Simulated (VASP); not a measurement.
Wanted: the native input for a VASP 6.6.1 run.

| Item | Value |
| --- | --- |
| Task | single point |
| Functional | PBE |
| Potentials or basis | VASP PAW PBE potentials, release 64 (V_sv) |
| Cutoff | 500 eV |
| k mesh | 20 × 20 × 20 |
| Occupations | gaussian, width 0.1 eV |
| Spin | no spin polarisation |
| Dipole correction | no |
| Further INCAR settings | ALGO = Normal; EDIFF = 1e-06; NBANDS = 12 |

The structure of V lies in POSCAR:

```
V
1.0
   -1.4986215601      1.4986215601      1.4986215601
    1.4986215601     -1.4986215601      1.4986215601
    1.4986215601      1.4986215601     -1.4986215601
V
1
Direct
    0.0000000000      0.0000000000      0.0000000000
```

The input as run:

INCAR

```
SYSTEM = V
PREC = Accurate ; ENCUT = 500
EDIFF = 1E-6 ; ISMEAR = 0
SIGMA = 0.1 ; LREAL = .FALSE.
LASPH = .TRUE. ; NELM = 120
ALGO = Normal ; ISIF = 2
LWAVE = .FALSE. ; LCHARG = .FALSE.
GGA = PE ; NBANDS = 12
GGA_COMPAT = .FALSE.
```

KPOINTS

```
Automatic mesh
0
G
  20 20 20
  0 0 0
```

Potentials or basis: VASP PAW PBE potentials, release 64 (V_sv).

The run is started by

```bash
$ cat potpaw_PBE.64/V_sv/POTCAR > POTCAR
$ mpirun -np 1 vasp_std > vasp.out
```

It gave:

| Quantity | Value |
| --- | --- |
| Pressure | 0.1 GPa |
| Band gap on the k mesh | zero (an odd number of electrons rules out a gap without spin polarisation) |

It took 60 s on 1 thread of Intel Xeon 8481C, on a shared host, peak memory 0.15 GiB.
